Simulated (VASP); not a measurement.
Input of a VASP 6.6.1 run:

File POSCAR:

```
PbSe
1.0
    0.0000000000      3.1502651814      3.1502651814
    3.1502651814      0.0000000000      3.1502651814
    3.1502651814      3.1502651814      0.0000000000
Pb Se
1 1
Direct
    0.0000000000      0.0000000000      0.0000000000
    0.5000000000      0.5000000000      0.5000000000
```

Contents of INCAR.step1:

```
SYSTEM = PbSe
PREC = Accurate
ENCUT = 550
ISMEAR = 0
SIGMA = 0.02
LREAL = .False.
LASPH = .True.
NELM = 120
NBANDS = 17
GGA = PE
ALGO = Normal
EDIFF = 1E-5
LWAVE = .True.
LCHARG = .False.
GGA_COMPAT = .False.
```

The input INCAR.step2:

```
SYSTEM = PbSe
PREC = Accurate
ENCUT = 550
EDIFF = 1E-6
ISMEAR = 0
SIGMA = 0.02
LREAL = .False.
LASPH = .True.
NELM = 120
ALGO = Normal
ISIF = 2
LWAVE = .False.
LCHARG = .True.
METAGGA = R2SCAN
LMIXTAU = .True.
LELF = .True.
LVHAR = .True.
NBANDS = 17
ISTART = 1
GGA_COMPAT = .False.
```

File KPOINTS:

```
Automatic mesh
0
Gamma
  10 10 10
  0 0 0
```

Potentials or basis: VASP PAW PBE potentials, release 64 (Pb_d, Se).

Run with:

```bash
$ cat potpaw_PBE.64/Pb_d/POTCAR potpaw_PBE.64/Se/POTCAR > POTCAR
$ cp INCAR.step1 INCAR
$ mpirun -np 1 vasp_std > vasp.out
$ cp INCAR.step2 INCAR
$ mpirun -np 1 vasp_std > vasp.out
```

Q: What does it give for the band gap on the k mesh?

A: 0.84 eV.

Q: Estimate the pressure.

A: -2.7 GPa.

Caveat: the PAW data sets were made with another functional, which shifts forces and pressure a little; spin-orbit coupling is left out, which moves the levels of the heavy elements. A k mesh can miss the band edges.

Time and hardware: the r2SCAN single point behind this (2 atoms in its input) took 2.2 min of wall time on one MPI rank of Intel Xeon 8481C. The host was shared with other jobs, which can slow a run.
